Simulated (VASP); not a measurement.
# Li2W (P4/nmm) in VASP: single point with PBE

Aim: the single point of Li2W with PBE.

All numbers are computed with VASP 6.6.1; they aren't measurements. Logs are shortened: lines on timing, memory, paths and dates and some standing lists are left out, and cuts for length are marked.

## (1) The cell of the first run

The structure is tetragonal, space group P4/nmm (No. 129). Conventional cell: a = 3.351 Å, b = 3.351 Å, c = 8.500 Å, α = 90.00°, β = 90.00°, γ = 90.00°. Within 3.1 Å of Li (site symmetry -4m2) lie 8 Li at 2.37 to 2.69 Å. Within 3.5 Å of Li (site symmetry 4mm) lie 8 Li at 2.69 to 3.35 Å and 5 W at 2.73 to 2.84 Å. W (site symmetry 4mm) has 8 W at 2.64 to 3.35 Å and 5 Li at 2.73 to 2.84 Å within 3.5 Å.

## (2) Single point, PBE

Input file INCAR:

```
SYSTEM = Li2W
PREC = Accurate ; ENCUT = 1000
EDIFF = 1E-6 ; ISMEAR = 0
SIGMA = 0.1 ; LREAL = .FALSE.
LASPH = .TRUE. ; NELM = 300
ALGO = All ; ISIF = 2
LWAVE = .FALSE. ; LCHARG = .FALSE.
GGA = PE ; NBANDS = 29
GGA_COMPAT = .FALSE. ; ISEARCH = 1
KPAR = 4
```

Input file KPOINTS:

```
Automatic mesh
0
G
  12 12 6
  0 0 0
```

Input file POSCAR:

```
Li2W
1.0
    3.3508567981      0.0000000000      0.0000000000
    0.0000000000      3.3508567981      0.0000000000
    0.0000000000      0.0000000000      8.5002600845
Li W
4 2
Direct
    0.0000000000      0.0000000000      0.0000000000
    0.5000000000      0.5000000000      0.0000000000
    0.0000000000      0.5000000000      0.2471179147
    0.5000000000      0.0000000000      0.7528820853
    0.0000000000      0.5000000000      0.5678429572
    0.5000000000      0.0000000000      0.4321570428
```

Potentials or basis: VASP PAW PBE potentials, release 64 (Li_sv, W_sv).

Started as:

```sh
$ cat potpaw_PBE.64/Li_sv/POTCAR potpaw_PBE.64/W_sv/POTCAR > POTCAR
$ mpirun -np 4 vasp_std > vasp.out
```

OUTCAR:

```text
SYSTEM = Li2W
   PREC = Accurate
   ENCUT = 1000
   EDIFF = 1E-6
   ISMEAR = 0
   LREAL = .FALSE.
   LASPH = .TRUE.
   NELM = 300
   ISIF = 2
   GGA = PE

 ion  position               nearest neighbor table
   1  0.000  0.000  0.000-   2 2.37   2 2.37   2 2.37   2 2.37
   2  0.500  0.500  0.000-   1 2.37   1 2.37   1 2.37   1 2.37
   3  0.000  0.500  0.247-   5 2.73   6 2.84   6 2.84   6 2.84   6 2.84
   4  0.500  0.000  0.753-   6 2.73   5 2.84   5 2.84   5 2.84   5 2.84
   5  0.000  0.500  0.568-   6 2.64   6 2.64   6 2.64   6 2.64   3 2.73   4 2.84   4 2.84   4 2.84
                             4 2.84
   6  0.500  0.000  0.432-   5 2.64   5 2.64   5 2.64   5 2.64   4 2.73   3 2.84   3 2.84   3 2.84
                             3 2.84

  LATTYP: Found a simple tetragonal cell.
 ALAT       =     3.3508567981
 C/A-ratio  =     2.5367422712

  Lattice vectors:

 A1 = (   3.3508567981,   0.0000000000,   0.0000000000)
 A2 = (   0.0000000000,   3.3508567981,   0.0000000000)
 A3 = (   0.0000000000,   0.0000000000,   8.5002600845)

Analysis of symmetry for initial positions (statically):
=====================================================================
 Subroutine PRICEL returns:
 Original cell was already a primitive cell.

 Routine SETGRP: Setting up the symmetry group for a
 simple tetragonal supercell.

 Subroutine GETGRP returns: Found 16 space group operations
 (whereof  8 operations were pure point group operations)
 out of a pool of 16 trial point group operations.

The static configuration has the point symmetry D_2d.
 The point group associated with its full space group is D_4h.

Analysis of symmetry for dynamics (positions and initial velocities):
=====================================================================
 Subroutine PRICEL returns:
 Original cell was already a primitive cell.

 Routine SETGRP: Setting up the symmetry group for a
 simple tetragonal supercell.

 Subroutine GETGRP returns: Found 16 space group operations
 (whereof  8 operations were pure point group operations)
 out of a pool of 16 trial point group operations.

The dynamic configuration has the point symmetry D_2d.
 The point group associated with its full space group is D_4h.

 Subroutine INISYM returns: Found 16 space group operations
 (whereof  8 operations are pure point group operations),
 and found     1 'primitive' translations

----------------------------------------------------------------------------------------

                                     Primitive cell

  volume of cell :      95.4430

  direct lattice vectors                    reciprocal lattice vectors
     3.350856798  0.000000000  0.000000000     0.298431136  0.000000000  0.000000000
     0.000000000  3.350856798  0.000000000     0.000000000  0.298431136  0.000000000
     0.000000000  0.000000000  8.500260085     0.000000000  0.000000000  0.117643459

  length of vectors
     3.350856798  3.350856798  8.500260085     0.298431136  0.298431136  0.117643459

  position of ions in fractional coordinates (direct lattice)
     0.000000000  0.000000000  0.000000000
     0.500000000  0.500000000  0.000000000
     0.000000000  0.500000000  0.247117915
     0.500000000  0.000000000  0.752882085
     0.000000000  0.500000000  0.567842957
     0.500000000  0.000000000  0.432157043

  ion indices of the primitive-cell ions
   primitive index   ion index
                 1           1
                 2           2
                 3           3
                 4           4
                 5           5
                 6           6

----------------------------------------------------------------------------------------

 KPOINTS: Automatic mesh

Automatic generation of k-mesh.
 Grid dimensions read from file:
 generate k-points for:   12   12    6

 Generating k-lattice:

  Cartesian coordinates                     Fractional coordinates (reciprocal lattice)
     0.024869261  0.000000000  0.000000000     0.083333333  0.000000000  0.000000000
     0.000000000  0.024869261  0.000000000     0.000000000  0.083333333  0.000000000
     0.000000000  0.000000000  0.019607243     0.000000000  0.000000000  0.166666667

  Length of vectors
     0.024869261  0.024869261  0.019607243

  Shift w.r.t. Gamma in fractional coordinates (k-lattice)
     0.000000000  0.000000000  0.000000000

 Subroutine IBZKPT returns following result:
 ===========================================

 Found    112 irreducible k-points:

 Following reciprocal coordinates:
            Coordinates               Weight
  0.000000  0.000000  0.000000      1.000000
  0.083333  0.000000  0.000000      4.000000
  0.166667  0.000000  0.000000      4.000000
  0.250000  0.000000  0.000000      4.000000
  0.333333  0.000000  0.000000      4.000000
  0.416667  0.000000  0.000000      4.000000
[... 16 lines left out ...]
  0.333333  0.333333  0.000000      4.000000
  0.416667  0.333333  0.000000      8.000000
 [... further k-points ...]
   k-points           NKPTS =    112   k-points in BZ     NKDIM =    112   number of bands    NBANDS=     29
   number of dos      NEDOS =    301   number of ions     NIONS =      6
   total plane-waves  NPLWV = 116640
   dimension x,y,z NGX =    36 NGY =   36 NGZ =   90
   dimension x,y,z NGXF=    72 NGYF=   72 NGZF=  180
   ions per type =               4   2
   NGX,Y,Z   is equivalent  to a cutoff of  17.86, 17.86, 17.60 a.u.
   NGXF,Y,Z  is equivalent  to a cutoff of  35.72, 35.72, 35.20 a.u.
 SYSTEM =  Li2W
   PREC   = accura    normal or accurate (medium, high low for compatibility)
   ISTART =      0    job   : 0-new  1-cont  2-samecut
   ICHARG =      2    charge: 1-file 2-atom 10-const
   ISPIN  =      1    spin polarized calculation?
   LNONCOLLINEAR =      F non collinear calculations
   LSORBIT =      F    spin-orbit coupling
   LASPH  =      T    aspherical Exc in radial PAW
   ENCUT  = 1000.0 eV  73.50 Ry    8.57 a.u.   8.64  8.64 21.92*2*pi/ulx,y,z
   NELM   =    300;   NELMIN=  2; NELMDL= -5     # of ELM steps
   EDIFF  = 0.1E-05   stopping-criterion for ELM
   LREAL  =      F    real-space projection
   EDIFFG = 0.1E-04   stopping-criterion for IOM
   NSW    =      0    number of steps for IOM
   IBRION =     -1    ionic relax: 0-MD 1-quasi-New 2-CG
   NFREE  =      0    steps in history (QN), initial steepest desc. (CG)
   ISIF   =      2    stress and relaxation
   ISYM   =      2    0-nonsym 1-usesym 2-fastsym
   POTIM  = 0.5000    time-step for ionic-motion
   TEBEG  =    0.0;   TEEND  =   0.0 temperature during run
   PSTRESS=    0.0 pullay stress
   NELECT =      40.0000    total number of electrons
   NUPDOWN=      -1.0000    fix difference up-down
   EMIN   =  10.00;   EMAX   =-10.00  energy-range for DOS
   EFERMI =   0.00;   METHOD = LEGACY
   ISMEAR =     0;   SIGMA  =   0.10  broadening in eV -4-tet -1-fermi 0-gaus
   EFERMI_NEDOS =   21; number of points for ismear=-14 and -15
   IALGO  =     58    algorithm
   IMIX   =      4    mixing-type and parameters
     AMIX     =   0.40;   BMIX     =  1.00
     AMIX_MAG =   1.60;   BMIX_MAG =  1.00
  volume/ion in A,a.u.               =      15.91       107.35
  Fermi-wavevector in a.u.,A,eV,Ry     =   1.225124  2.315149 20.421389  1.500930
  Thomas-Fermi vector in A             =   2.360174
   LORBIT       =      0    0 simple, 1 ext, 2 COOP (PROOUT), +10 PAW based schemes
   GGA     = PE    functional components
   LHFCALC =     F    Hartree Fock is set to
   AEXX    =    0.0000 exact exchange contribution
   IVDW    =     0    specifies the selected vdW correction
   LEPSILON=     F    determine dielectric tensor
   LRPA    =     F    only Hartree local field effects (RPA)
 non-spin polarized calculation
 Gauss-broadening in eV      SIGMA  =   0.10
  energy-cutoff  :     1000.00
  volume of cell :       95.44
 maximum number of plane-waves:      6908
 NGX is ok and might be reduce to    36

 number of electron      40.0000007 magnetization

 Free energy of the ion-electron system (eV)
  ---------------------------------------------------
  ext. energy  EPLUGINS =         0.00000000
  ---------------------------------------------------
  free energy    TOTEN  =       -30.44329260 eV

  energy without entropy =      -30.43341399  energy(sigma->0) =      -30.43835330

 E-fermi :   4.4070     XC(G=0):  -9.7484

 val. band max:        4.3968000776   @ k =   0.3333   0.3333   0.0000
 cond. band min:       4.4132691085   @ k =   0.4167   0.4167   0.1667
 fundamental gap:      0.0164690308
 Fermi energy:         4.4070192765

 k-point     1 :       0.0000    0.0000    0.0000
  band No.  band energies     occupation
      1     -69.4853      2.00000
      2     -69.2993      2.00000
      3     -42.0598      2.00000
      4     -41.8958      2.00000
      5     -41.0492      2.00000
      6     -41.0478      2.00000
[... 21 lines left out ...]
     28       9.3598      0.00000
     29      10.9108      0.00000

 k-point     2 :       0.0833    0.0000    0.0000
  band No.  band energies     occupation
      1     -69.4819      2.00000
      2     -69.3022      2.00000
      3     -42.0568      2.00000
      4     -41.8984      2.00000
      5     -41.0491      2.00000
      6     -41.0477      2.00000
[... 21 lines left out ...]
     28       9.6730      0.00000
     29      10.7969      0.00000

 k-point     3 :       0.1667    0.0000    0.0000
  band No.  band energies     occupation
      1     -69.4720      2.00000
      2     -69.3109      2.00000
      3     -42.0483      2.00000
      4     -41.9062      2.00000
      5     -41.0486      2.00000
      6     -41.0474      2.00000
[... 21 lines left out ...]
     28      10.0658      0.00000
     29      10.5892      0.00000

 k-point     4 :       0.2500    0.0000    0.0000
  band No.  band energies     occupation
      1     -69.4564      2.00000
      2     -69.3248      2.00000
      3     -42.0347      2.00000
      4     -41.9187      2.00000
      5     -41.0480      2.00000
      6     -41.0469      2.00000
[... 597 lines left out ...]
     28       8.5183      0.00000
     29      10.6033      0.00000

 k-point    23 :       0.3333    0.3333    0.0000
  band No.  band energies     occupation
      1     -69.4101      2.00000
      2     -69.3636      2.00000
      3     -41.9948      2.00000
      4     -41.9538      2.00000
      5     -41.0453      2.00000
      6     -41.0449      2.00000
[... 21 lines left out ...]
     28       9.3452      0.00000
     29       9.7199      0.00000

 k-point    24 :       0.4167    0.3333    0.0000
  band No.  band energies     occupation
      1     -69.3982      2.00000
      2     -69.3741      2.00000
      3     -41.9845      2.00000
      4     -41.9632      2.00000
      5     -41.0448      2.00000
      6     -41.0446      2.00000
[... 21 lines left out ...]
     28       8.8972      0.00000
     29       9.9941      0.00000

 [... further k-points ...]
[... 5 lines left out ...]
  --------------------------------------------------------------------------------------
  -------------------------------------------------------------------------------------
  Total        0.0874870      0.0874870      0.0229803      0.0000000      0.0000000     -0.0000000
  in kB        1.4686225      1.4686225      0.3857641      0.0000000      0.0000000     -0.0000000
  external PRESSURE =       1.1076697 kB  Pullay stress =       0.0000000 kB

 VOLUME and BASIS-vectors are now :
 -----------------------------------------------------------------------------
  energy-cutoff  :     1000.00
  volume of cell :       95.44
      direct lattice vectors                 reciprocal lattice vectors
     3.350856798  0.000000000  0.000000000     0.298431136  0.000000000  0.000000000
     0.000000000  3.350856798  0.000000000     0.000000000  0.298431136  0.000000000
     0.000000000  0.000000000  8.500260085     0.000000000  0.000000000  0.117643459

 POSITION                                       TOTAL-FORCE (eV/Angst)
 -----------------------------------------------------------------------------------
      0.00000      0.00000      0.00000         0.000000     -0.000000      0.000000
      1.67543      1.67543      0.00000         0.000000      0.000000      0.000000
      0.00000      1.67543      2.10057         0.000000     -0.000000      0.002609
      1.67543      0.00000      6.39969         0.000000     -0.000000     -0.002609
      0.00000      1.67543      4.82681         0.000000      0.000000      0.034597
      1.67543      0.00000      3.67345        -0.000000     -0.000000     -0.034597
 -----------------------------------------------------------------------------------
    total drift:                                0.000000      0.000000      0.000000

  FREE ENERGIE OF THE ION-ELECTRON SYSTEM (eV)
  ---------------------------------------------------
  free  energy   TOTEN  =       -30.4432926019 eV

  energy  without entropy=      -30.4334096112  energy(sigma->0) =      -30.43835111
```

It took 4.9 min on 4 MPI ranks of Intel Xeon Platinum 8259CL at 2.50GHz (Skylake/Cascade Lake), shared host; peak memory 1.5 GiB.

Results:

* Free energy: -30.4433 eV
* Pressure: 0.1 GPa
* Largest force: 0.035 eV/Å
* Band gap on the k mesh: zero (bands 20 and 21 overlap by 0.43 eV)

Forces on the atoms (eV/Å):
```
Li   0.000  0.000  0.000
Li   0.000  0.000  0.000
Li   0.000  0.000  0.003
Li   0.000  0.000 -0.003
W    0.000  0.000  0.035
W    0.000  0.000 -0.035
```

Caveat: spin-orbit coupling is left out, which moves the levels of the heavy elements.
